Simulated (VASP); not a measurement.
Runs of VASP 6.6.1 on GaF. The structure is that of space group Pm-3m (No. 221), or close to it. The cells are those of the table. 

```tsv
task	level	cell	k mesh	grid for exact exchange (PRECFOCK)	k mesh for the DOS	occupations for the DOS	gap on the mesh (eV)	pressure (GPa)
single point	r2SCAN0	a = 3.166 Å, 2 atoms	5 × 5 × 5	Normal	-	-	3.77	-1.8
single point	PBE0	a = 3.166 Å, 2 atoms	5 × 5 × 5	Normal	-	-	3.58	-0.8
single point	PBE	a = 3.228 Å, 2 atoms	8 × 8 × 8	-	-	-	0.75	-2.4
single point	r2SCANh	a = 3.166 Å, 2 atoms	4 × 4 × 4	Normal	-	-	0.99	(a)
single point	PBE+D3(BJ)	a = 3.342 Å, 2 atoms	8 × 8 × 8	-	-	-	1.46	0.2
single point	PBE0	a = 3.166 Å, 2 atoms	4 × 4 × 4	Normal	-	-	1.48	-0.2
single point	PBE	a = 3.208 Å, 2 atoms	8 × 8 × 8	-	-	-	0.62	(b)
single point	r2SCANh	a = 3.145 Å, 2 atoms	4 × 4 × 4	Normal	-	-	0.83	-0.4
single point	BLYP	a = 3.166 Å, 2 atoms	5 × 5 × 5	-	-	-	2.58	2.9
single point	r2SCAN	a = 3.166 Å, 2 atoms	5 × 5 × 5	-	-	-	2.54	-2.3
single point	PBE+D4	a = 3.123 Å, 2 atoms	8 × 8 × 8	-	-	-	-	-0.1
```

Alike in all rows: potentials or basis VASP PAW PBE potentials, release 64 (Ga_d, F); no spin polarisation; cutoff (eV) 520; smearing fermi-dirac 0.05 eV.

**Question.** Estimate the missing entries.

**Answer.** (a) -1.3; (b) -1.7.

Caveats: some runs use coarse meshes; the PAW data sets were made with another functional, which shifts forces and pressure a little (some runs); three body term missing (some runs); pairwise dispersion overbinds metals, which lowers pressure and volume (some runs).

A k mesh can miss the band edges, and the runs leave out spin-orbit coupling on Ga.

Timing: 11 timed runs behind this (inputs of 2 atoms) needed 9.4 s to 9.9 min of wall time each (median 27 s), on one MPI rank of various AMD EPYC and Intel Xeon processors. Among them: PBE single point (2 runs), 9.4 to 9.7 s each; BLYP single point, 11 s; r2SCAN single point, 25 s; PBE+D3(BJ) single point, 27 s; r2SCANh single point (2 runs), 6.8 to 7.4 min each; r2SCAN0 single point, 9.4 min. Launch command: `mpirun -np 1 vasp_std > vasp.out`. Each time covers all that its run computed. The hosts were shared with other jobs.
